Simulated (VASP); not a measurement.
Wanted: the native input for a VASP 6.6.1 run.

```
Task                   : single point
Functional             : PBE
Potentials or basis    : VASP PAW PBE potentials, release 64 (Yb, I)
Cutoff                 : 520 eV
k mesh                 : 8 × 8 × 8
Occupations            : gaussian, width 0.05 eV
Spin                   : collinear spin
Starting moments       : [0.05, 0.0, 0.0, 0.0] μB
Dipole correction      : no
Further INCAR settings : ALGO = Normal; EDIFF = 1e-06; NBANDS = 34
```

The structure of YbI3 lies in POSCAR:

```
YbI3
1.0
    0.0000000000      4.0466474970      4.0466474970
    4.0466474970      0.0000000000      4.0466474970
    4.0466474970      4.0466474970      0.0000000000
Yb I
1 3
Direct
    0.0000000000      0.0000000000      0.0000000000
    0.5000000000      0.5000000000      0.5000000000
    0.2500000000      0.2500000000      0.2500000000
    0.7500000000      0.7500000000      0.7500000000
```

These files were run (other wordings do the same):

INCAR

```
SYSTEM = YbI3
  ALGO = Normal
  EDIFF = 1E-6
  ENCUT = 520
  GGA = PE
  ISIF = 2
  ISMEAR = 0
  ISPIN = 2
  LASPH = .True.
  LCHARG = .False.
  LMAXMIX = 6
  LORBIT = 11
  LREAL = .False.
  LWAVE = .False.
  MAGMOM = 0.05 0 0 0
  NBANDS = 34
  NELM = 150
  PREC = Accurate
  SIGMA = 0.05
```

KPOINTS

```
k-points
0
Gamma
  8 8 8
  0 0 0
```

Potentials or basis: VASP PAW PBE potentials, release 64 (Yb, I).

Launch:

```sh
$ cat potpaw_PBE.64/Yb/POTCAR potpaw_PBE.64/I/POTCAR > POTCAR
$ mpirun -np 1 vasp_std > vasp.out
```

Results of the run:

| Quantity | Value |
| --- | --- |
| Pressure | 0.6 GPa |
| Net moment | 0.07 μB per cell |
| Site moments | Yb +0.05; I +0.01, +0.00 (each value once) μB |
| Valence electrons inside the program's atomic spheres | Yb 21.86; I 4.28 |

It took 7.7 min on 1 thread of Intel(R) Xeon(R) 6975P-C (Granite Rapids), with other jobs on the host, peak memory 0.55 GiB.
